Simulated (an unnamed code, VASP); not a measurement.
**One calculation of Cd, two programs**

```
Cd
1.0
     2.88186    0.00000    0.00000
    -1.44093    2.49577    0.00000
     0.00000    0.00000    5.63837
Cd
2
Direct
  0.33333 0.66667 0.25000
  0.66667 0.33333 0.75000
```

Alike in both runs: task single point; functional LDA; k mesh 3 × 3 × 2; occupations fermi-dirac, width 0.1 eV; no spin polarisation.

|  | VASP | unnamed code |
| --- | --- | --- |
| version | VASP 6.6.1 | unnamed code |
| potentials or method | VASP PAW LDA potentials, release 64 (Cd), cutoff 520 eV | plane waves (420 eV) with PAW, scalar-relativistic |
| valence electrons in the cell | 24 | 40 |

VASP gave:

| Quantity | Value |
| --- | --- |
| pressure (GPa) | 3.6 |
| traceless stress, the component that is largest in VASP (GPa) | 10.51 |

**Question.** Which values does the unnamed code return?

**Answer.** Pressure (GPa): 2.9; traceless stress, the component that is largest in VASP (GPa): 10.49.

LDA's correlation is that of Perdew and Zunger in VASP and of Perdew and Wang (1992) in the unnamed code. VASP's potentials hold 24 valence electrons a cell and the unnamed code's 40, so a difference there can come from the potentials and not from the codes.

The k mesh is coarse, so the values compare programs but aren't converged.

How long it took:

|  | VASP | unnamed code |
| --- | --- | --- |
| wall time | not given | 0.54 s |
| run on | 1 core | 2 threads |
| processor | Intel Xeon Platinum 8259CL (Skylake/Cascade Lake) | Intel Xeon Platinum 8375C (Ice Lake) |
| launch command | `mpirun -np 1 vasp_std > vasp.out` | `dft run input.yaml --threads 2 --pin off --max-ram 5120MiB --backend cpu --events-out ev --progress --plain --runs-dir out` |

Each time is that of a single run on a host shared with other jobs, which can slow it. A run may also have computed things that aren't shown. The unnamed code was a development build. These times show the scale of the cost.
